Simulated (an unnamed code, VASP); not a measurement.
One calculation of MnHg, two programs

INCAR

```
  PREC = Accurate
  ENCUT = 520
  EDIFF = 1E-7
  ISMEAR = -1
  SIGMA = 0.05
  LREAL = False
  LASPH = True
  NELM = 150
  ALGO = Normal
  ISIF = 2
  LWAVE = False
  LCHARG = False
  ISPIN = 2
  MAGMOM = 4 0
  LORBIT = 11
  LMAXMIX = 4
  GGA = PE
  NBANDS = 24
```

File KPOINTS:

```
Automatic mesh
0
Gamma
  12 12 12
```

File POSCAR:

```
MnHg
1.0
    2.8627260329      0.0000000000      0.0000000000
    0.0000000000      2.8627260329      0.0000000000
    0.0000000000      0.0000000000      2.8844925021
Mn Hg
1 1
Direct
    0.5000000000      0.5000000000      0.5000000000
    0.0000000000      0.0000000000      0.0000000000
```

Input for the unnamed code:

```yaml
crystal:
  lattice:
    - [2.8627260329, 0.0, 0.0]
    - [0.0, 2.8627260329, 0.0]
    - [0.0, 0.0, 2.8844925021]
  atoms:
    - { symbol: Mn, position: [0.5, 0.5, 0.5], spin: 4.0 }
    - { symbol: Hg, position: [0.0, 0.0, 0.0] }
magnetization:
  spin_polarized: true
kpoints:
  mp_grid: { grid: [12, 12, 12] }
scf:
  occupations: { method: fermi_dirac, width: 0.05 }
  lower_state_search: "off"
hamiltonian:
  xc: pbe
  pseudopotentials: { kind: paw }
output:
  forces: true
  stress: true
  eigenvalues: true
  populations: true
  write_density: true
  write_potential: true
  elf: true
  volumetric_format: npy
```

Change from the starting cell: volume scaled by 0.66, PAW files.

Alike in both runs: task single point; functional PBE; k mesh 12 × 12 × 12; occupations fermi-dirac, width 0.05 eV; collinear spin.

|  | VASP | unnamed code |
| --- | --- | --- |
| version | VASP 6.6.1 | unnamed code |
| potentials or method | VASP PAW PBE potentials, release 64 (Mn_pv, Hg) | PAW with the unnamed code's default frozen-core files, scalar-relativistic |
| plane-wave cutoff (eV) | 520 | 420 |
| valence electrons in the cell | 25 | 35 |

```csv
,VASP,unnamed code,unnamed code less VASP
pressure (GPa),102.8,98.1,-4.70
"traceless stress, the component that is largest in VASP (GPa)",0.21,0.22,+0.014
net moment per atom (μB),1.22,1.21,-0.006
size of the moment on the site where the two differ most (μB),2.42,2.35,-0.067
```

Site moments also hang on the region over which each program counts them. Both programs put the cell under a high pressure, so it lies far from rest at this level. The functional is the same, so the differences come from potentials, cutoffs and numerics. VASP's potentials hold 25 valence electrons a cell and the unnamed code's 35, so a difference there can come from the potentials and not from the codes.

Spin-orbit coupling is off throughout. Noted on VASP's run: the cell as given lies far from equilibrium.

How long it took:

- unnamed code: 21 s of wall time on 1 thread of an Arm Neoverse V1, started by `dft run input.yaml --threads 1 --pin off --max-ram 3072MiB --backend cpu --events-out ev --progress --plain --runs-dir out`.

Each time is that of a single run on a host shared with other jobs, which can slow it. A run may also have computed things that aren't shown. The unnamed code was a development build. These times show the scale of the cost.
